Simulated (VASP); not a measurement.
# Pt in VASP: single point with LDA

Aim: the single point of Pt with LDA.

All numbers are computed with VASP 6.6.1; they aren't measurements. Logs are shortened: lines on timing, memory, paths and dates and some standing lists are left out, and cuts for length are marked.

### Step 1. The cell of the first run

The cell holds a slab with vacuum, 3 atoms: a = 2.874 Å, b = 2.874 Å, c = 28.196 Å, α = 90.00°, β = 90.00°, γ = 120.00°.

### Step 2. Single point, LDA

Input file INCAR:

```
SYSTEM = Pt
PREC = Accurate
ENCUT = 400
EDIFF = 1E-6
ISMEAR = 1
SIGMA = 0.1
LREAL = .FALSE.
LASPH = .TRUE.
NELM = 120
ALGO = Normal
ISIF = 2
LWAVE = .FALSE.
LCHARG = .TRUE.
LDIPOL = .TRUE.
IDIPOL = 3
DIPOL = 0.5 0.5 0.324
LELF = .TRUE.
LVHAR = .TRUE.
LVACPOTAV = .TRUE.
NBANDS = 22
GGA_COMPAT = .FALSE.
NELMDL = -8
```

Input file KPOINTS:

```
Automatic mesh
0
G
  15 15 1
  0 0 0
```

Input file POSCAR:

```
Pt
1.0
    2.8738533296      0.0000000000      0.0000000000
   -1.4369266648      2.4888299901      0.0000000000
    0.0000000000      0.0000000000     28.1959037885
Pt
3
Direct
    0.0000000000      0.0000000000      0.2482630120
    0.6666666667      0.3333333333      0.3228572439
    0.3333333333      0.6666666667      0.3997821199
```

Potentials or basis: VASP PAW LDA potentials, release 64 (Pt).

Run with:

```console
> cat potpaw_LDA.64/Pt/POTCAR > POTCAR
> mpirun -np 1 vasp_std > vasp.out
```

OUTCAR:

```text
SYSTEM = Pt
   PREC = Accurate
   ENCUT = 400
   EDIFF = 1E-6
   ISMEAR = 1
   LREAL = .FALSE.
   LASPH = .TRUE.
   NELM = 120
   ISIF = 2
   NELMDL = -8

 ion  position               nearest neighbor table
   1  0.000  0.000  0.248-   2 2.68   2 2.68   2 2.68
   2  0.667  0.333  0.323-   1 2.68   1 2.68   1 2.68   3 2.73   3 2.73   3 2.73
   3  0.333  0.667  0.400-   2 2.73   2 2.73   2 2.73

  LATTYP: Found a hexagonal cell.
 ALAT       =     2.8738533296
 C/A-ratio  =     9.8111839940

  Lattice vectors:

 A1 = (   2.8738533296,   0.0000000000,   0.0000000000)
 A2 = (  -1.4369266648,   2.4888299901,   0.0000000000)
 A3 = (   0.0000000000,   0.0000000000,  28.1959037885)

Analysis of symmetry for initial positions (statically):
=====================================================================
 Subroutine PRICEL returns:
 Original cell was already a primitive cell.

 Routine SETGRP: Setting up the symmetry group for a
 hexagonal supercell.

 Subroutine GETGRP returns: Found  6 space group operations
 (whereof  6 operations were pure point group operations)
 out of a pool of 24 trial point group operations.

The static configuration has the point symmetry C_3v.

Analysis of symmetry for dynamics (positions and initial velocities):
=====================================================================
 Subroutine PRICEL returns:
 Original cell was already a primitive cell.

 Routine SETGRP: Setting up the symmetry group for a
 hexagonal supercell.

 Subroutine GETGRP returns: Found  6 space group operations
 (whereof  6 operations were pure point group operations)
 out of a pool of 24 trial point group operations.

The dynamic configuration has the point symmetry C_3v.

 Subroutine INISYM returns: Found  6 space group operations
 (whereof  6 operations are pure point group operations),
 and found     1 'primitive' translations

----------------------------------------------------------------------------------------

                                     Primitive cell

  volume of cell :     201.6721

  direct lattice vectors                    reciprocal lattice vectors
     2.873853330  0.000000000  0.000000000     0.347964870  0.200897611  0.000000000
    -1.436926665  2.488829990  0.000000000     0.000000000  0.401795223  0.000000000
     0.000000000  0.000000000 28.195903789     0.000000000  0.000000000  0.035466145

  length of vectors
     2.873853330  2.873853330 28.195903789     0.401795223  0.401795223  0.035466145

  position of ions in fractional coordinates (direct lattice)
     0.000000000  0.000000000  0.248263012
     0.666666667  0.333333333  0.322857244
     0.333333333  0.666666667  0.399782120

  ion indices of the primitive-cell ions
   primitive index   ion index
                 1           1
                 2           2
                 3           3

----------------------------------------------------------------------------------------

 KPOINTS: Automatic mesh

Automatic generation of k-mesh.
 Grid dimensions read from file:
 generate k-points for:   15   15    1

 Generating k-lattice:

  Cartesian coordinates                     Fractional coordinates (reciprocal lattice)
     0.023197658  0.013393174  0.000000000     0.066666667  0.000000000  0.000000000
     0.000000000  0.026786348  0.000000000     0.000000000  0.066666667  0.000000000
     0.000000000  0.000000000  0.035466145     0.000000000  0.000000000  1.000000000

  Length of vectors
     0.026786348  0.026786348  0.035466145

  Shift w.r.t. Gamma in fractional coordinates (k-lattice)
     0.000000000  0.000000000  0.000000000

 Subroutine IBZKPT returns following result:
 ===========================================

 Found     27 irreducible k-points:

 Following reciprocal coordinates:
            Coordinates               Weight
  0.000000  0.000000  0.000000      1.000000
  0.066667 -0.000000  0.000000      6.000000
  0.133333 -0.000000  0.000000      6.000000
  0.200000 -0.000000  0.000000      6.000000
  0.266667 -0.000000  0.000000      6.000000
  0.333333  0.000000  0.000000      6.000000
[... 16 lines left out ...]
  0.333333  0.200000  0.000000     12.000000
  0.400000  0.200000  0.000000      6.000000
 [... further k-points ...]
   k-points           NKPTS =     27   k-points in BZ     NKDIM =     27   number of bands    NBANDS=     22
   number of dos      NEDOS =    301   number of ions     NIONS =      3
   total plane-waves  NPLWV =  76800
   dimension x,y,z NGX =    20 NGY =   20 NGZ =  192
   dimension x,y,z NGXF=    40 NGYF=   40 NGZF=  384
   ions per type =               3
   NGX,Y,Z   is equivalent  to a cutoff of  11.57, 11.57, 11.32 a.u.
   NGXF,Y,Z  is equivalent  to a cutoff of  23.14, 23.14, 22.64 a.u.
 SYSTEM =  Pt
   PREC   = accura    normal or accurate (medium, high low for compatibility)
   ISTART =      0    job   : 0-new  1-cont  2-samecut
   ICHARG =      2    charge: 1-file 2-atom 10-const
   ISPIN  =      1    spin polarized calculation?
   LNONCOLLINEAR =      F non collinear calculations
   LSORBIT =      F    spin-orbit coupling
   LASPH  =      T    aspherical Exc in radial PAW
   ENCUT  =  400.0 eV  29.40 Ry    5.42 a.u.   4.69  4.69 45.98*2*pi/ulx,y,z
   NELM   =    120;   NELMIN=  2; NELMDL= -8     # of ELM steps
   EDIFF  = 0.1E-05   stopping-criterion for ELM
   LREAL  =      F    real-space projection
   EDIFFG = 0.1E-04   stopping-criterion for IOM
   NSW    =      0    number of steps for IOM
   IBRION =     -1    ionic relax: 0-MD 1-quasi-New 2-CG
   NFREE  =      0    steps in history (QN), initial steepest desc. (CG)
   ISIF   =      2    stress and relaxation
   ISYM   =      2    0-nonsym 1-usesym 2-fastsym
   POTIM  = 0.5000    time-step for ionic-motion
   TEBEG  =    0.0;   TEEND  =   0.0 temperature during run
   PSTRESS=    0.0 pullay stress
   NELECT =      30.0000    total number of electrons
   NUPDOWN=      -1.0000    fix difference up-down
   EMIN   =  10.00;   EMAX   =-10.00  energy-range for DOS
   EFERMI =   0.00;   METHOD = LEGACY
   ISMEAR =     1;   SIGMA  =   0.10  broadening in eV -4-tet -1-fermi 0-gaus
   EFERMI_NEDOS =   21; number of points for ismear=-14 and -15
   IALGO  =     38    algorithm
   IMIX   =      4    mixing-type and parameters
     AMIX     =   0.40;   BMIX     =  1.00
     AMIX_MAG =   1.60;   BMIX_MAG =  1.00
  volume/ion in A,a.u.               =      67.22       453.65
  Fermi-wavevector in a.u.,A,eV,Ry     =   0.867428  1.639201 10.237443  0.752431
  Thomas-Fermi vector in A             =   1.985960
   LORBIT       =      0    0 simple, 1 ext, 2 COOP (PROOUT), +10 PAW based schemes
   GGA     = CA    functional components
   LHFCALC =     F    Hartree Fock is set to
   AEXX    =    0.0000 exact exchange contribution
   IVDW    =     0    specifies the selected vdW correction
   LEPSILON=     F    determine dielectric tensor
   LRPA    =     F    only Hartree local field effects (RPA)
 non-spin polarized calculation
 Methfessel and Paxton  Order N= 1 SIGMA  =   0.10
  energy-cutoff  :      400.00
  volume of cell :      201.67
 maximum number of plane-waves:      3691
 NGX is ok and might be reduce to    20

 dipolmoment           0.000000      0.000000      0.000546 electrons x Angstroem

 number of electron      29.9999999 magnetization

 dipolmoment           0.000000      0.000000     -0.001127 electrons x Angstroem

 Free energy of the ion-electron system (eV)
  ---------------------------------------------------
  ext. energy  EPLUGINS =         0.00000000
  ---------------------------------------------------
  free energy    TOTEN  =       -20.26008909 eV

  energy without entropy =      -20.26214717  energy(sigma->0) =      -20.26077512

 E-fermi :  -2.2547     XC(G=0):  -3.8186

 val. band max:       -2.2656937722   @ k =   0.0667   0.0667   0.0000
 cond. band min:      -2.2344288364   @ k =   0.1333   0.0667   0.0000
 fundamental gap:      0.0312649358
 Fermi energy:        -2.2546677176

 k-point     1 :       0.0000    0.0000    0.0000
  band No.  band energies     occupation
      1     -11.2475      2.00000
      2      -9.1597      2.00000
      3      -8.8103      2.00000
      4      -5.8929      2.00000
      5      -5.8929      2.00000
      6      -5.6616      2.00000
[... 14 lines left out ...]
     21       3.7671      0.00000
     22       3.9575      0.00000

 k-point     2 :       0.0667   -0.0000    0.0000
  band No.  band energies     occupation
      1     -11.1073      2.00000
      2      -9.0225      2.00000
      3      -8.6856      2.00000
      4      -6.0548      2.00000
      5      -5.8175      2.00000
      6      -5.7820      2.00000
[... 14 lines left out ...]
     21       3.8835      0.00000
     22       4.0618      0.00000

 k-point     3 :       0.1333   -0.0000    0.0000
  band No.  band energies     occupation
      1     -10.7044      2.00000
      2      -8.6471      2.00000
      3      -8.3423      2.00000
      4      -6.3997      2.00000
      5      -6.0430      2.00000
      6      -5.6561      2.00000
[... 14 lines left out ...]
     21       4.2323      0.00000
     22       4.3739      0.00000

 k-point     4 :       0.2000   -0.0000    0.0000
  band No.  band energies     occupation
      1     -10.1022      2.00000
      2      -8.2019      2.00000
      3      -7.8896      2.00000
      4      -6.7263      2.00000
      5      -6.3753      2.00000
      6      -5.5981      2.00000
[... 14 lines left out ...]
     21       4.8083      0.00000
     22       4.8945      0.00000

 k-point     5 :       0.2667   -0.0000    0.0000
  band No.  band energies     occupation
      1      -9.4394      2.00000
      2      -8.0177      2.00000
      3      -7.6454      2.00000
      4      -6.8877      2.00000
      5      -6.5404      2.00000
      6      -5.5789      2.00000
[... 14 lines left out ...]
     21       5.5862      0.00000
     22       5.6344      0.00000

 k-point     6 :       0.3333    0.0000    0.0000
  band No.  band energies     occupation
      1      -8.9361      2.00000
      2      -8.1186      2.00000
      3      -7.7724      2.00000
      4      -7.1261      2.00000
      5      -6.2696      2.00000
      6      -5.6700      2.00000
[... 14 lines left out ...]
     21       6.2190      0.00000
     22       6.5918      0.00000

 k-point     7 :       0.4000    0.0000    0.0000
  band No.  band energies     occupation
      1      -8.7166      2.00000
      2      -8.2881      2.00000
      3      -7.9269      2.00000
      4      -7.3243      2.00000
      5      -6.1823      2.00000
      6      -5.7638      2.00000
[... 324 lines left out ...]
      6      -5.9629      2.00000
[... 14 lines left out ...]
     21       5.5114      0.00000
     22       7.3109      0.00000

 k-point    21 :       0.2000    0.2000    0.0000
  band No.  band energies     occupation
      1      -8.5280      2.00000
      2      -7.7506      2.00000
      3      -7.1817      2.00000
      4      -7.0619      2.00000
      5      -6.3826      2.00000
      6      -6.1154      2.00000
[... 14 lines left out ...]
     21       6.7389      0.00000
     22       6.8282      0.00000

 k-point    22 :       0.2667    0.2000    0.0000
  band No.  band energies     occupation
      1      -8.1380      2.00000
      2      -7.8261      2.00000
      3      -7.3497      2.00000
      4      -6.7970      2.00000
      5      -6.5835      2.00000
      6      -6.1563      2.00000
[... 14 lines left out ...]
     21       6.0672      0.00000
     22       7.1043      0.00000

 k-point    23 :       0.3333    0.2000    0.0000
  band No.  band energies     occupation
      1      -7.9871      2.00000
      2      -7.9035      2.00000
      3      -7.4693      2.00000
      4      -6.8143      2.00000
      5      -6.5243      2.00000
      6      -6.1279      2.00000
[... 14 lines left out ...]
     21       6.0384      0.00000
     22       6.4418      0.00000

 k-point    24 :       0.4000    0.2000    0.0000
  band No.  band energies     occupation
      1      -7.9571      2.00000
      2      -7.9333      2.00000
      3      -7.5079      2.00000
      4      -6.8667      2.00000
      5      -6.5115      2.00000
      6      -6.0426      2.00000
[... 14 lines left out ...]
     21       5.4108      0.00000
     22       6.4452      0.00000

 [... further k-points ...]

------------------------ aborting loop because EDIFF is reached ----------------------------------------

  FORCE on cell =-STRESS in cart. coord.  units (eV):
  Direction    XX          YY          ZZ          XY          YZ          ZX
  --------------------------------------------------------------------------------------
  -------------------------------------------------------------------------------------
  Total       -8.0412258     -8.0412258     -0.6710888      0.0000000     -0.0000000      0.0000000
  in kB      -63.8832483    -63.8832483     -5.3314427      0.0000000     -0.0000000      0.0000000
  external PRESSURE =     -44.3659797 kB  Pullay stress =       0.0000000 kB

 VOLUME and BASIS-vectors are now :
 -----------------------------------------------------------------------------
  energy-cutoff  :      400.00
  volume of cell :      201.67
      direct lattice vectors                 reciprocal lattice vectors
     2.873853330  0.000000000  0.000000000     0.347964870  0.200897611  0.000000000
    -1.436926665  2.488829990  0.000000000     0.000000000  0.401795223  0.000000000
     0.000000000  0.000000000 28.195903789     0.000000000  0.000000000  0.035466145

 POSITION                                       TOTAL-FORCE (eV/Angst)
 -----------------------------------------------------------------------------------
      0.00000      0.00000      7.00000        -0.000000      0.000000     -0.057578
      1.43693      0.82961      9.10325         0.000000      0.000000      0.404922
     -0.00000      1.65922     11.27222        -0.000000      0.000000     -0.347345
 -----------------------------------------------------------------------------------
    total drift:                               -0.000000      0.000000     -0.000539

  FREE ENERGIE OF THE ION-ELECTRON SYSTEM (eV)
  ---------------------------------------------------
  free  energy   TOTEN  =       -20.2600890944 eV

  energy  without entropy=      -20.2621471733  energy(sigma->0) =      -20.26077512

 vacuum level on the upper side and lower side of the slab         3.813         3.843
```

Wall time 2.4 min (1 thread of Intel Xeon 8481C, shared host); peak memory 0.24 GiB.

What came out:

* Free energy: -20.2601 eV
* Largest force: 0.405 eV/Å
* Band gap on the k mesh: zero (bands 15 and 16 overlap by 1.17 eV)

Forces in eV/Å, atoms in the order of the input:
```
Pt   0.000  0.000 -0.058
Pt   0.000  0.000  0.405
Pt   0.000  0.000 -0.347
```

Caveat: spin-orbit coupling is left out, which moves the levels of the heavy elements.

The gap in the log of VASP goes by the Fermi energy; the results here count the filled bands.